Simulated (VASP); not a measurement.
# SiGe in VASP: further runs

The runs below take SiGe through single point, with PBE+D3(BJ).

Program: VASP 6.6.1. These are calculated values, not measurements. Logs are shortened: lines on timing, memory, paths and dates and some standing lists are left out, and cuts for length are marked.

### 1 The cell of the first run

The cell holds a slab with vacuum, 4 atoms: a = 3.921 Å, b = 3.921 Å, c = 18.676 Å, α = 90.00°, β = 90.00°, γ = 120.00°.

### 2 Single point, PBE+D3(BJ) (layers slid over each other)

Contents of INCAR:

```
PREC     = Accurate       # precision mode
ENCUT    = 410            # plane-wave cutoff, eV
EDIFF    = 1E-6           # SCF threshold, eV
ISMEAR   = 0              # smearing method
SIGMA    = 0.1            # smearing width, eV
LREAL    = F              # projectors in reciprocal space
LASPH    = T              # aspherical terms in the spheres
NELM     = 120            # most SCF steps
ALGO     = Normal         # electronic algorithm
ISIF     = 2              # what is computed and relaxed
LWAVE    = F              # write WAVECAR
LCHARG   = F              # write CHGCAR
LDIPOL   = T            
IDIPOL   = 3            
DIPOL    = 0.5 0.5 0.380
GGA      = PE             # functional
IVDW     = 12             # dispersion correction
NBANDS   = 26             # bands
GGA_COMPAT= F            
NELMDL   = -8
```

Contents of KPOINTS:

```
Automatic mesh
0
Gamma
  9 9 1
```

Contents of POSCAR:

```
SiGe
1.0
    3.9206516688      0.0000000000      0.0000000000
   -1.9603258344      3.3953839446      0.0000000000
    0.0000000000      0.0000000000     18.6760188852
Si Ge
2 2
Direct
    0.3333333333      0.6666666667      0.2724354411
    0.0000000000      1.5000000000      0.5180985811
    0.6666666667      0.3333333333      0.2409507094
    0.3333333333      1.1666666667      0.4866138495
```

Potentials or basis: VASP PAW PBE potentials, release 64 (Si, Ge_d).

On the command line:

```
cat potpaw_PBE.64/Si/POTCAR potpaw_PBE.64/Ge_d/POTCAR > POTCAR
mpirun -np 1 vasp_std > vasp.out
```

OUTCAR:

```text
PREC = Accurate
   ENCUT = 410
   EDIFF = 1E-6
   ISMEAR = 0
   LREAL = F
   LASPH = T
   NELM = 120
   ISIF = 2
   GGA = PE
   IVDW = 12
   NELMDL = -8
 IVDW          = 12

 ion  position               nearest neighbor table
   1  0.333  0.667  0.272-   3 2.34   3 2.34   3 2.34
   2  0.000  0.500  0.518-   4 2.34   4 2.34   4 2.34
   3  0.667  0.333  0.241-   1 2.34   1 2.34   1 2.34
   4  0.333  0.167  0.487-   2 2.34   2 2.34   2 2.34

  LATTYP: Found a hexagonal cell.
 ALAT       =     3.9206516688
 C/A-ratio  =     4.7634986382

  Lattice vectors:

 A1 = (   3.9206516688,   0.0000000000,   0.0000000000)
 A2 = (  -1.9603258344,   3.3953839446,   0.0000000000)
 A3 = (   0.0000000000,   0.0000000000,  18.6760188852)

Analysis of symmetry for initial positions (statically):
=====================================================================
 Subroutine PRICEL returns:
 Original cell was already a primitive cell.

 Routine SETGRP: Setting up the symmetry group for a
 hexagonal supercell.

 Subroutine GETGRP returns: Found  2 space group operations
 (whereof  2 operations were pure point group operations)
 out of a pool of 24 trial point group operations.

The static configuration has the point symmetry C_1h.

Analysis of symmetry for dynamics (positions and initial velocities):
=====================================================================
 Subroutine PRICEL returns:
 Original cell was already a primitive cell.

 Routine SETGRP: Setting up the symmetry group for a
 hexagonal supercell.

 Subroutine GETGRP returns: Found  2 space group operations
 (whereof  2 operations were pure point group operations)
 out of a pool of 24 trial point group operations.

The dynamic configuration has the point symmetry C_1h.

 Subroutine INISYM returns: Found  2 space group operations
 (whereof  2 operations are pure point group operations),
 and found     1 'primitive' translations

----------------------------------------------------------------------------------------

                                     Primitive cell

  volume of cell :     248.6174

  direct lattice vectors                    reciprocal lattice vectors
     3.920651669  0.000000000  0.000000000     0.255059639  0.147258751  0.000000000
    -1.960325834  3.395383945  0.000000000     0.000000000  0.294517503  0.000000000
     0.000000000  0.000000000 18.676018885     0.000000000  0.000000000  0.053544602

  length of vectors
     3.920651669  3.920651669 18.676018885     0.294517503  0.294517503  0.053544602

  position of ions in fractional coordinates (direct lattice)
     0.333333333  0.666666667  0.272435441
     0.000000000  0.500000000  0.518098581
     0.666666667  0.333333333  0.240950709
     0.333333333  0.166666667  0.486613850

  ion indices of the primitive-cell ions
   primitive index   ion index
                 1           1
                 2           2
                 3           3
                 4           4

----------------------------------------------------------------------------------------

 KPOINTS: Automatic mesh

Automatic generation of k-mesh.
 Grid dimensions read from file:
 generate k-points for:    9    9    1

 Generating k-lattice:

  Cartesian coordinates                     Fractional coordinates (reciprocal lattice)
     0.028339960  0.016362083  0.000000000     0.111111111  0.000000000  0.000000000
     0.000000000  0.032724167  0.000000000     0.000000000  0.111111111  0.000000000
     0.000000000  0.000000000  0.053544602     0.000000000  0.000000000  1.000000000

  Length of vectors
     0.032724167  0.032724167  0.053544602

  Shift w.r.t. Gamma in fractional coordinates (k-lattice)
     0.000000000  0.000000000  0.000000000

 Subroutine IBZKPT returns following result:
 ===========================================

 Found     25 irreducible k-points:

 Following reciprocal coordinates:
            Coordinates               Weight
  0.000000  0.000000  0.000000      1.000000
  0.111111  0.000000  0.000000      2.000000
  0.000000  0.111111  0.000000      4.000000
  0.222222 -0.000000  0.000000      2.000000
  0.000000  0.222222  0.000000      4.000000
  0.333333  0.000000  0.000000      2.000000
[... 16 lines left out ...]
 -0.222222 -0.444444  0.000000      4.000000
  0.444444  0.333333  0.000000      4.000000
   k-points           NKPTS =     25   k-points in BZ     NKDIM =     25   number of bands    NBANDS=     26
   number of dos      NEDOS =    301   number of ions     NIONS =      4
   total plane-waves  NPLWV =  98784
   dimension x,y,z NGX =    28 NGY =   28 NGZ =  126
   dimension x,y,z NGXF=    56 NGYF=   56 NGZF=  252
   ions per type =               2   2
   NGX,Y,Z   is equivalent  to a cutoff of  11.87, 11.87, 11.22 a.u.
   NGXF,Y,Z  is equivalent  to a cutoff of  23.75, 23.75, 22.43 a.u.
 SYSTEM =  unknown system
   PREC   = accura    normal or accurate (medium, high low for compatibility)
   ISTART =      0    job   : 0-new  1-cont  2-samecut
   ICHARG =      2    charge: 1-file 2-atom 10-const
   ISPIN  =      1    spin polarized calculation?
   LNONCOLLINEAR =      F non collinear calculations
   LSORBIT =      F    spin-orbit coupling
   LASPH  =      T    aspherical Exc in radial PAW
   ENCUT  =  410.0 eV  30.13 Ry    5.49 a.u.   6.47  6.47 30.83*2*pi/ulx,y,z
   NELM   =    120;   NELMIN=  2; NELMDL= -8     # of ELM steps
   EDIFF  = 0.1E-05   stopping-criterion for ELM
   LREAL  =      F    real-space projection
   EDIFFG = 0.1E-04   stopping-criterion for IOM
   NSW    =      0    number of steps for IOM
   IBRION =     -1    ionic relax: 0-MD 1-quasi-New 2-CG
   NFREE  =      0    steps in history (QN), initial steepest desc. (CG)
   ISIF   =      2    stress and relaxation
   ISYM   =      2    0-nonsym 1-usesym 2-fastsym
   POTIM  = 0.5000    time-step for ionic-motion
   TEBEG  =    0.0;   TEEND  =   0.0 temperature during run
   PSTRESS=    0.0 pullay stress
   NELECT =      36.0000    total number of electrons
   NUPDOWN=      -1.0000    fix difference up-down
   EMIN   =  10.00;   EMAX   =-10.00  energy-range for DOS
   EFERMI =   0.00;   METHOD = LEGACY
   ISMEAR =     0;   SIGMA  =   0.10  broadening in eV -4-tet -1-fermi 0-gaus
   EFERMI_NEDOS =   21; number of points for ismear=-14 and -15
   IALGO  =     38    algorithm
   IMIX   =      4    mixing-type and parameters
     AMIX     =   0.40;   BMIX     =  1.00
     AMIX_MAG =   1.60;   BMIX_MAG =  1.00
  volume/ion in A,a.u.               =      62.15       419.44
  Fermi-wavevector in a.u.,A,eV,Ry     =   0.859670  1.624541 10.055151  0.739033
  Thomas-Fermi vector in A             =   1.977060
   LORBIT       =      0    0 simple, 1 ext, 2 COOP (PROOUT), +10 PAW based schemes
   GGA     = PE    functional components
   LHFCALC =     F    Hartree Fock is set to
   AEXX    =    0.0000 exact exchange contribution
   IVDW    =    12    specifies the selected vdW correction
   LEPSILON=     F    determine dielectric tensor
   LRPA    =     F    only Hartree local field effects (RPA)
 non-spin polarized calculation
 Gauss-broadening in eV      SIGMA  =   0.10
  energy-cutoff  :      410.00
  volume of cell :      248.62
 maximum number of plane-waves:      4741
 NGX is ok and might be reduce to    28
   NGX = 13   NGY = 13   NGZ = 61

 dipolmoment           0.000000      0.000000     -0.000007 electrons x Angstroem

 number of electron      35.9999983 magnetization

 dipolmoment           0.000000      0.000000      0.009475 electrons x Angstroem

 Free energy of the ion-electron system (eV)
  ---------------------------------------------------
  ext. energy  EPLUGINS =         0.00000000
  ---------------------------------------------------
  free energy    TOTEN  =       -17.55967494 eV

  energy without entropy =      -17.55965816  energy(sigma->0) =      -17.55966655

 E-fermi :  -1.1655     XC(G=0):  -4.3518

 val. band max:       -1.3927414806   @ k =   0.3333   0.3333   0.0000
 cond. band min:      -0.9354568270   @ k =   0.3333   0.3333   0.0000
 fundamental gap:      0.4572846536
 Fermi energy:        -1.1655001156

 k-point     1 :       0.0000    0.0000    0.0000
  band No.  band energies     occupation
      1     -25.5677      2.00000
      2     -25.5496      2.00000
      3     -25.5359      2.00000
      4     -25.5358      2.00000
      5     -25.5172      2.00000
      6     -25.5170      2.00000
[... 18 lines left out ...]
     25       2.3819      0.00000
     26       2.3844      0.00000

 k-point     2 :       0.1111    0.0000    0.0000
  band No.  band energies     occupation
      1     -25.5669      2.00000
      2     -25.5488      2.00000
      3     -25.5363      2.00000
      4     -25.5358      2.00000
      5     -25.5174      2.00000
      6     -25.5172      2.00000
[... 18 lines left out ...]
     25       2.8642      0.00000
     26       2.9141      0.00000

 k-point     3 :       0.0000    0.1111    0.0000
  band No.  band energies     occupation
      1     -25.5669      2.00000
      2     -25.5488      2.00000
      3     -25.5363      2.00000
      4     -25.5359      2.00000
      5     -25.5176      2.00000
      6     -25.5170      2.00000
[... 18 lines left out ...]
     25       2.8768      0.00000
     26       2.9049      0.00000

 k-point     4 :       0.2222   -0.0000    0.0000
  band No.  band energies     occupation
      1     -25.5650      2.00000
      2     -25.5469      2.00000
      3     -25.5375      2.00000
      4     -25.5358      2.00000
      5     -25.5186      2.00000
      6     -25.5172      2.00000
[... 18 lines left out ...]
     25       3.9697      0.00000
     26       4.0714      0.00000
[... 496 lines left out ...]
      1     -25.5605      2.00000
      2     -25.5425      2.00000
      3     -25.5394      2.00000
      4     -25.5367      2.00000
      5     -25.5205      2.00000
      6     -25.5181      2.00000
[... 18 lines left out ...]
     25       4.5869      0.00000
     26       5.4269      0.00000

 k-point    23 :      -0.2222   -0.4444    0.0000
  band No.  band energies     occupation
      1     -25.5605      2.00000
      2     -25.5424      2.00000
      3     -25.5394      2.00000
      4     -25.5367      2.00000
      5     -25.5207      2.00000
      6     -25.5179      2.00000
[... 18 lines left out ...]
     25       4.5256      0.00000
     26       5.4085      0.00000

 k-point    24 :       0.4444    0.3333    0.0000
  band No.  band energies     occupation
      1     -25.5605      2.00000
      2     -25.5425      2.00000
      3     -25.5394      2.00000
      4     -25.5367      2.00000
      5     -25.5206      2.00000
      6     -25.5180      2.00000
[... 18 lines left out ...]
     25       4.5971      0.00000
     26       5.3765      0.00000

 [... further k-points ...]

------------------------ aborting loop because EDIFF is reached ----------------------------------------

 vacuum level on the upper side and lower side of the slab       (xc-potential included)        -0.131        -0.236

 Edisp (eV)   -0.87382

 E8    (eV) :    -0.3854

  FORCE on cell =-STRESS in cart. coord.  units (eV):
  Direction    XX          YY          ZZ          XY          YZ          ZX
  --------------------------------------------------------------------------------------
  -------------------------------------------------------------------------------------
  Total      -0.30102    -0.33017    -0.78574     0.02524    -0.02676    -0.04634
  in kB      -1.93987    -2.12772    -5.06360     0.16268    -0.17243    -0.29866
  external pressure =       -3.04 kB  Pullay stress =        0.00 kB

 VOLUME and BASIS-vectors are now :
 -----------------------------------------------------------------------------
  energy-cutoff  :      410.00
  volume of cell :      248.62
      direct lattice vectors                 reciprocal lattice vectors
     3.920651669  0.000000000  0.000000000     0.255059639  0.147258751  0.000000000
    -1.960325834  3.395383945  0.000000000     0.000000000  0.294517503  0.000000000
     0.000000000  0.000000000 18.676018885     0.000000000  0.000000000  0.053544602

 POSITION                                       TOTAL-FORCE (eV/Angst)
 -----------------------------------------------------------------------------------
     -0.00000      2.26359      5.08801        -0.003736     -0.002157      0.116738
     -0.98016      1.69769      9.67602        -0.008961     -0.005173     -0.039323
      1.96033      1.13179      4.50000         0.012196      0.007041      0.035611
      0.98016      0.56590      9.08801         0.000501      0.000289     -0.113026
 -----------------------------------------------------------------------------------
    total drift:                               -0.000003     -0.000002      0.003676

  FREE ENERGIE OF THE ION-ELECTRON SYSTEM (eV)
  ---------------------------------------------------
  free  energy   TOTEN  =       -18.4334975022 eV

  energy  without entropy=      -18.4334807244  energy(sigma->0) =      -18.43348911

 vacuum level on the upper side and lower side of the slab         3.330         3.237
```

Wall time 5.7 min (1 thread of Intel Xeon 8259CL, shared host); peak memory 0.36 GiB.

Results:

```yaml
Free_energy: -18.4335 eV
Largest_force: 0.117 eV/Å
Band_gap_on_the_k_mesh: 0.46 eV
Dispersion_energy_per_atom: -0.218 eV
```

Forces on the atoms (eV/Å):
```
Si  -0.004 -0.002  0.117
Si  -0.009 -0.005 -0.039
Ge   0.012  0.007  0.036
Ge   0.001  0.000 -0.113
```

Caveat: the cell differs from its parent crystal (layers slid over each other); semilocal functionals underestimate gaps, and a narrow one can read as zero.

(Continued in part 2 of 2.)
